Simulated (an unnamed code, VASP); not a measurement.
AlTl2AuC6N6 in VASP and in the unnamed code

```xyz
16
Lattice="-4.1239 4.8847 4.8356 4.1239 -4.8847 4.8356 4.1239 4.8847 -4.8356" Properties=species:S:1:pos:R:3 pbc="T T T"
Al    0.0000    0.0000    9.2350
Tl    0.0000    2.7597    6.4536
Tl    4.1239    2.1249    1.6180
C     0.0000    6.6902    0.0889
C     1.7437    4.8847    2.3474
C     5.8973    0.0000    1.6472
C     0.0000    3.0791    0.0889
C     2.3504    0.0000    1.6472
C    -1.7437    4.8847    2.3474
Au    0.0000    4.8847    1.1494
N     4.1239    2.8940    4.4758
N     2.7039    4.8847    3.0234
N     6.8369    0.0000    0.9492
N     4.1239   -2.8940    4.4758
N     1.4108    0.0000    0.9492
N     1.4200    0.0000    7.8590
```

Change from the starting cell: the structure that the rattled cell fell into.

Alike in both runs: task single point; functional PBE; k mesh 4 × 4 × 4; occupations gaussian, width 0.1 eV; no spin polarisation.

|  | VASP | unnamed code |
| --- | --- | --- |
| version | VASP 6.6.1 | unnamed code |
| potentials or method | VASP PAW PBE potentials, release 64 (Al, Tl_d, C, Au_sv_GW, N) | scalar-relativistic, plane waves, PAW |
| plane-wave cutoff (eV) | 700 | 420 |
| valence electrons in the cell | 102 | 102 |

```csv
,VASP,unnamed code,unnamed code less VASP
gap on the k mesh at the Fermi level (eV),2.96,2.96,-0.001
least direct gap on the mesh (eV),3.03,3.03,-0.002
pressure (GPa),0.2,0.0,-0.18
"traceless stress, the component that is largest in VASP (GPa)",-0.10,-0.04,+0.055
rms of the force components (eV/Å),0.176,0.011,-0.1650
```

Atom by atom the forces differ by 0.176 eV/Å (rms over components). One of these differences is far larger than is usual between the two programs; its cause wasn't traced. The functional is the same, so the differences come from potentials, cutoffs and numerics.

Spin-orbit coupling is off throughout. Noted on VASP's run: the standard files for N, O and F lose accuracy on very short bonds.

Cost of the runs:

- unnamed code: 13 s of wall time on 1 thread of an AMD EPYC 9R45 (Zen 5), started by `dft run input.yaml --threads 1 --pin off --max-ram 2560MiB --backend cpu --events-out ev --progress --plain --runs-dir out`.

Each run was timed once on a shared host, so it is rough. A time includes anything else that the run computed. The unnamed code was a development build. These times show the scale of the cost.
